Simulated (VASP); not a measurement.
Write the native input for VASP 6.6.1 that does the following.

- Task: single point
- Functional: PBE
- Potentials or basis: VASP PAW PBE potentials, release 64 (Al, C, H)
- Cutoff: 520 eV
- k mesh: 3 × 3 × 1
- Occupations: fermi-dirac, width 0.05 eV
- Spin: no spin polarisation
- Dipole correction: no
- Further INCAR settings: ALGO = Normal; EDIFF = 1e-06; NBANDS = 36; NELMDL = -8

The structure of Al12H3C lies in POSCAR:

```
Al12H3C
1.0
    5.7275650000      0.0000000000      0.0000000000
    2.8637820000      4.9602170000      0.0000000000
    0.0000000000      0.0000000000     16.6765370000
Al C H
12 1 3
Direct
    0.1666666208      0.1666667003      0.0599644878
    0.6666667081      0.1666667003      0.0599644878
    0.1666666712      0.6666665995      0.0599644878
    0.6666667585      0.6666665995      0.0599644878
   -0.1358778893      0.3171653579      0.2030202673
    0.3577054623      0.3201073663      0.2067026266
   -0.1393460160      0.8209320278      0.1986123378
    0.3609878920      0.8178005116      0.2058215084
    0.0591494405     -0.0144687218      0.3487137048
    0.5690004107     -0.0466759821      0.3524380991
    0.0587502517      0.4445045449      0.3527617274
    0.5487370471      0.4708727461      0.3405312506
    0.2811335898      0.1165707065      0.4346135532
    0.9002725777     -0.2049742985      0.3304402467
    0.2998327311      0.2594029656      0.4749653360
    0.2623672125     -0.0298281305      0.4734748587
```

These files were run (other wordings do the same):

INCAR

```
  PREC = Accurate
  ENCUT = 520
  EDIFF = 1E-6
  ISMEAR = -1
  SIGMA = 0.05
  LREAL = F
  LASPH = T
  NELM = 120
  ALGO = Normal
  ISIF = 2
  LWAVE = F
  LCHARG = F
  GGA = PE
  NBANDS = 36
  GGA_COMPAT = F
  NELMDL = -8
```

KPOINTS

```
Automatic mesh
0
Gamma
  3 3 1
```

Potentials or basis: VASP PAW PBE potentials, release 64 (Al, C, H).

The run is started by

```console
$ cat potpaw_PBE.64/Al/POTCAR potpaw_PBE.64/C/POTCAR potpaw_PBE.64/H/POTCAR > POTCAR
$ mpirun -np 1 vasp_std > vasp.out
```

It gave:

```
Largest force          : 0.416 eV/Å
Band gap on the k mesh : zero (an odd number of electrons rules out a gap without spin polarisation)
```

Caveat: the k points lie up to 0.42 Å⁻¹ apart, too coarse for converged energies and pressures of a metal; there is no dipole correction, which matters where the two faces differ.

Run time: 6 min on 1 thread of Intel Xeon 8481C, with other jobs on the host, peak memory 0.65 GiB.
